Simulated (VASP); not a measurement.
A run of VASP 6.6.1 is set up as follows.

Contents of INCAR:

```
  ALGO = Normal
  EDIFF = 1E-6
  ENCUT = 500
  GGA = CA
  GGA_COMPAT = False
  ISIF = 2
  ISMEAR = 0
  ISPIN = 2
  LASPH = True
  LCHARG = False
  LMAXMIX = 4
  LORBIT = 11
  LREAL = False
  LWAVE = False
  MAGMOM = 1 0 0
  NBANDS = 22
  NELM = 200
  PREC = Accurate
  SIGMA = 0.1
```

The input KPOINTS:

```
k-points
0
Gamma
  6 6 4
```

Contents of POSCAR:

```
PtSe2
1.0
    3.7240006046      0.0000000000      0.0000000000
   -1.8620003023      3.2250791273      0.0000000000
    0.0000000000      0.0000000000      5.0620000000
Pt Se
1 2
Direct
    0.0000000000      0.0000000000      0.0000000000
    0.3333333333      0.6666666667      0.2500000000
    0.6666666667      0.3333333333      0.7500000000
```

Potentials or basis: VASP PAW LDA potentials, release 64 (Pt, Se).

Run with:

```bash
$ cat potpaw_LDA.64/Pt/POTCAR potpaw_LDA.64/Se/POTCAR > POTCAR
$ mpirun -np 1 vasp_std > vasp.out
```

**Question.** Predict the net moment.

**Answer.** 0.00 μB per cell.

**Question.** What does it give for the pressure?

**Answer.** -0.1 GPa.

**Question.** Estimate the largest force.

**Answer.** 0.242 eV/Å.

**Question.** What does it give for the band gap on the k mesh?

**Answer.** Zero (filled and empty bands overlap).

Forces on the atoms (eV/Å):
```
Pt   0.000  0.000  0.000
Se   0.000  0.000  0.242
Se   0.000  0.000 -0.242
```

Caveat: spin-orbit coupling is left out, which moves the levels of the heavy elements.

The LDA single point behind this (3 atoms in its input) needed 48 s of wall time on one MPI rank of Intel Xeon 8481C. The host was shared, so the time is rough.
